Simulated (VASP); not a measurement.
Input of a VASP 6.6.1 run:

INCAR

```
SYSTEM = Ir
ALGO     = Normal         ! electronic algorithm
EDIFF    = 1E-6           ! SCF threshold, eV
ENCUT    = 500            ! plane-wave cutoff, eV
GGA      = PE             ! functional
GGA_COMPAT= .FALSE.      
ISIF     = 2              ! what is computed and relaxed
ISMEAR   = -1             ! smearing method
LASPH    = .TRUE.         ! aspherical terms in the spheres
LCHARG   = .FALSE.        ! write CHGCAR
LREAL    = .FALSE.        ! projectors in reciprocal space
LWAVE    = .FALSE.        ! write WAVECAR
NBANDS   = 16             ! bands
NELM     = 120            ! most SCF steps
PREC     = Accurate       ! precision mode
SIGMA    = 0.05           ! smearing width, eV
```

Contents of KPOINTS:

```
k-points
0
G
  11 11 6
  0 0 0
```

POSCAR

```
Ir
1.0
    2.7242700621      0.0000000000      0.0000000000
   -1.3621350311      2.3592870805      0.0000000000
    0.0000000000      0.0000000000      4.5515358000
Ir
2
Direct
    0.3333333333      0.6666666667      0.2500000000
    0.6666666667      0.3333333333      0.7500000000
```

Potentials or basis: VASP PAW PBE potentials, release 64 (Ir).

Run with:

```console
$ cat potpaw_PBE.64/Ir/POTCAR > POTCAR
$ mpirun -np 1 vasp_std > vasp.out
```

Q: Predict the pressure.

A: -0.7 GPa.

Q: Estimate the band gap on the k mesh.

A: Zero (bands 9 and 10 overlap by 3.06 eV).

Stress tensor (GPa, compression positive):
```
 2.70  0.00  0.00
 0.00  2.70  0.00
 0.00  0.00 -7.38
```

Caveat: the stress differs along the axes, from -7 to 3 GPa; spin-orbit coupling is left out, which moves the levels of the heavy elements.

The PBE single point behind this (2 atoms in its input) needed 38 s of wall time on one MPI rank of Intel Xeon 8259CL. The host was shared with other jobs, which can slow a run.
